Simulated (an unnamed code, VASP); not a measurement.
# Two plane-wave programs on K

File INCAR:

```
PREC = Accurate
ENCUT = 500
EDIFF = 1E-6
ISMEAR = 0
SIGMA = 0.15
LREAL = False
LASPH = True
NELM = 120
ALGO = Normal
ISIF = 2
LWAVE = False
LCHARG = False
GGA = PE
NBANDS = 36
GGA_COMPAT = False
LUSENCCL = False
```

KPOINTS

```
Automatic mesh
0
Gamma
  13 9 5
```

Contents of POSCAR:

```
K
1.0
    0.2276712823     -4.6471577322     -0.6543226467
    0.9958545339      1.0039531477     -6.5386572807
   16.9375306010     -0.5976419641      2.3755334186
K
6
Direct
    0.2802433118      0.2521612067      0.6182591349
    0.2532864111      0.2501426725      0.0686941090
    0.2667648615      0.2511519396      0.3434766220
    0.7871516358      0.7528853307      0.7557083864
    0.7601947350      0.7508667965      0.2061433605
    0.7736731854      0.7518760636      0.4809258735
```

Input for the unnamed code:

```yaml
crystal:
  lattice:
    - [0.2276712823, -4.6471577322, -0.6543226467]
    - [0.9958545339, 1.0039531477, -6.5386572807]
    - [16.937530601, -0.5976419641, 2.3755334186]
  atoms:
    - { symbol: K, position: [0.2802433118, 0.2521612067, 0.6182591349] }
    - { symbol: K, position: [0.2532864111, 0.2501426725, 0.068694109] }
    - { symbol: K, position: [0.2667648615, 0.2511519396, 0.343476622] }
    - { symbol: K, position: [0.7871516358, 0.7528853307, 0.7557083864] }
    - { symbol: K, position: [0.760194735, 0.7508667965, 0.2061433605] }
    - { symbol: K, position: [0.7736731854, 0.7518760636, 0.4809258735] }
basis:
  ecutwfc: 420
kpoints:
  mp_grid: { grid: [13, 9, 5] }
hamiltonian:
  xc: pbe
scf:
  occupations: { method: gaussian, width: 0.15 }
output:
  forces: true
  stress: true
  eigenvalues: true
```

Alike in both runs: task single point; functional PBE; k mesh 13 × 9 × 5; occupations gaussian, width 0.15 eV; no spin polarisation.

|  | VASP | unnamed code |
| --- | --- | --- |
| version | VASP 6.6.1 | unnamed code |
| potentials or method | VASP PAW PBE potentials, release 64 (K_sv), cutoff 500 eV | scalar-relativistic, plane waves, PAW |
| valence electrons in the cell | 54 | 54 |

```tsv
	VASP	unnamed code	unnamed code less VASP
gap on the k mesh at the Fermi level (eV)	none	none	-
pressure (GPa)	-0.1	-0.1	+0.01
traceless stress, the component that is largest in VASP (GPa)	0.08	0.08	0.000
rms of the force components (eV/Å)	0.026	0.026	-0.0002
```

Atom by atom the forces differ by 0.000 eV/Å (rms over components). A gap of «none» marks a metal or a gap that the smearing closes. The functional is the same, so the differences come from potentials, cutoffs and numerics.

How long it took:

|  | unnamed code | VASP |
| --- | --- | --- |
| wall time | 148 s | not given |
| run on | 2 threads | 1 MPI rank |
| processor | Arm Neoverse V1 | AMD EPYC 7R13 (Zen 3) |
| GPUs | none | 1 NVIDIA H100 GPU |
| launch command | `dft run input.yaml --threads 2 --pin off --max-ram 5120MiB --backend cpu --events-out ev --progress --plain --runs-dir out` | `mpirun -np 1 vasp_std > vasp.out` |

Each time is that of a single run on a shared host, so it is rough. A run may also have computed things that aren't shown. The unnamed code was a development build.
